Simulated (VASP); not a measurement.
A run of VASP 6.6.1:

File POSCAR:

```
SiC
1.0
   -1.5387796673     -2.6652445653      0.0000000000
    1.5387796672     -2.6652445654      0.0000000000
   -0.0000000001     -2.6652445653     10.0767691650
Si C
4 4
Direct
    0.0363145237      0.0363145237      0.5940376193
    0.6196478570      0.6196478570      0.0940376193
   -0.1720465910     -0.1720465910      0.3440931819
   -0.4220465910     -0.4220465910      0.8440931819
    0.1303313312      0.1303313312      0.4060040042
    0.2136646646      0.2136646646      0.9060040042
    0.9216679027     -0.0783320973      0.1566641945
    0.6716679027     -0.3283320972      0.6566641945
```

Contents of INCAR.step1:

```
SYSTEM = SiC
PREC = Accurate ; ENCUT = 520
ISMEAR = 0 ; SIGMA = 0.05
LREAL = .False. ; LASPH = .True.
NELM = 100 ; NBANDS = 26
GGA = PE ; ALGO = Normal
EDIFF = 1E-4 ; LWAVE = .True.
LCHARG = .False.
```

The input INCAR.step2:

```
SYSTEM = SiC
PREC = Accurate ; ENCUT = 520
EDIFF = 1E-6 ; ISMEAR = 0
SIGMA = 0.05 ; LREAL = .False.
LASPH = .True. ; NELM = 100
ALGO = Normal ; ISIF = 2
LWAVE = .False. ; LCHARG = .False.
METAGGA = R2SCAN ; LMIXTAU = .True.
NBANDS = 26 ; ISTART = 1
```

The input KPOINTS:

```
regular mesh
0
Gamma
  8 8 3
  0 0 0
```

Potentials or basis: VASP PAW PBE potentials, release 64 (Si, C).

Run with:

```sh
$ cat potpaw_PBE.64/Si/POTCAR potpaw_PBE.64/C/POTCAR > POTCAR
$ cp INCAR.step1 INCAR
$ mpirun -np 1 vasp_std > vasp.out
$ cp INCAR.step2 INCAR
$ mpirun -np 1 vasp_std > vasp.out
```

Hardware: 1 thread of Intel(R) Xeon(R) Platinum 8259CL CPU @ 2.50GHz (Skylake/Cascade Lake), with other jobs on the host.

Q: Estimate the wall time of this run.

A: Wall time 4.7 min on 1 thread of Intel(R) Xeon(R) Platinum 8259CL CPU @ 2.50GHz (Skylake/Cascade Lake), on a shared host, peak memory 0.26 GiB. Counts: k points 57.
